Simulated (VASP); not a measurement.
Set up this calculation in VASP 6.6.1, as the native input.

```yaml
Task: single point
Functional: PBEsol
Potentials_or_basis: VASP PAW PBE potentials, release 64 (Mn_pv, Si)
Cutoff: 520 eV
k_mesh: 14 × 14 × 14
Occupations: gaussian, width 0.1 eV
Spin: collinear spin
Starting_moments: "[1.39, 0.0, 0.0, 0.0] μB"
Dipole_correction: no
Further_INCAR_settings: ALGO = Fast; EDIFF = 1e-06; NBANDS = 34
```

The structure of Mn3Si lies in POSCAR:

```
Mn3Si
1.0
    0.0000000000      2.5798613760      2.5798613760
    2.5798613760      0.0000000000      2.5798613760
    2.5798613760      2.5798613760      0.0000000000
Mn Si
3 1
Direct
    0.5000000000      0.5000000000      0.5000000000
    0.2500000000      0.2500000000      0.2500000000
    0.7500000000      0.7500000000      0.7500000000
    0.0000000000      0.0000000000      0.0000000000
```

One way to write it, as run:

INCAR

```
  ALGO = Fast
  EDIFF = 1E-6
  ENCUT = 520
  GGA = PS
  ISIF = 2
  ISMEAR = 0
  ISPIN = 2
  LASPH = T
  LCHARG = F
  LMAXMIX = 4
  LORBIT = 11
  LREAL = F
  LWAVE = F
  MAGMOM = 1.39 0 0 0
  NBANDS = 34
  NELM = 150
  PREC = Accurate
  SIGMA = 0.1
```

KPOINTS

```
k-points
0
Gamma
  14 14 14
```

Potentials or basis: VASP PAW PBE potentials, release 64 (Mn_pv, Si).

Run with:

```console
$ cat potpaw_PBE.64/Mn_pv/POTCAR potpaw_PBE.64/Si/POTCAR > POTCAR
$ mpirun -np 1 vasp_std > vasp.out
```

Results of the run:

```json
{"Pressure": "88.0 GPa", "Net moment": "0.00 μB per cell", "Valence electrons inside the program's atomic spheres": "Mn 12.50, 12.66 (each value once); Si 1.86"}
```

Caveat: the cell stands under pressure; the moments typed at the start vanished in this run; the PAW data sets were made with another functional, which shifts forces and pressure a little.

Run time: 13 min on 1 thread of Intel Xeon 8259CL, on a shared host, peak memory 0.29 GiB.
